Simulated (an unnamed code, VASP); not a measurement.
**Ta2N in VASP and in the unnamed code**

```
Ta N
1.0
     3.22570    0.00000    0.00000
    -1.61285    2.79353    0.00000
     0.00000    0.00000    4.48081
Ta N
2 1
Direct
  0.66667 0.33333 0.74637
  0.33333 0.66667 0.25363
  0.00000 0.00000 0.00000
```

Alike in both runs: task single point; functional PBEsol; k mesh 18 × 18 × 10; occupations gaussian, width 0.15 eV; no spin polarisation.

```csv
,VASP,unnamed code
version,VASP 6.6.1,unnamed code
potentials or method,"VASP PAW PBE potentials, release 64 (Ta_pv, N)","scalar-relativistic, plane waves, PAW"
plane-wave cutoff (eV),520,520
valence electrons in the cell,27,31
```

```tsv
	VASP	unnamed code	unnamed code less VASP
gap on the k mesh at the Fermi level (eV)	none	none	-
pressure (GPa)	-3.5	-4.1	-0.55
traceless stress, the component that is largest in VASP (GPa)	20.33	20.42	+0.094
rms of the force components (eV/Å)	0.427	0.454	+0.0261
```

VASP's potentials were made for PBE, not for PBEsol, and the unnamed code warns of the same on its side. Atom by atom the forces differ by 0.026 eV/Å (rms over components). A gap of «none» marks a metal or a gap that the smearing closes. The functional is the same, so the differences come from potentials, cutoffs and numerics. VASP's potentials hold 27 valence electrons a cell and the unnamed code's 31, so a difference there can come from the potentials and not from the codes.

Spin-orbit coupling is off throughout.

How long it took:

|  | VASP | unnamed code |
| --- | --- | --- |
| wall time | not given | 6 s |
| run on | 1 core | 2 threads |
| processor | Intel Xeon 6975P-C (Granite Rapids) | Intel Xeon 6975P-C (Granite Rapids) |
| launch command | `mpirun -np 1 vasp_std > vasp.out` | `dft run input.yaml --threads 2 --pin off --max-ram 4096MiB --backend cpu --events-out ev --progress --plain --runs-dir out` |

Each time is that of a single run on a host shared with other jobs, which can slow it. A time includes anything else that the run computed. The unnamed code was a development build. These times show the scale of the cost.
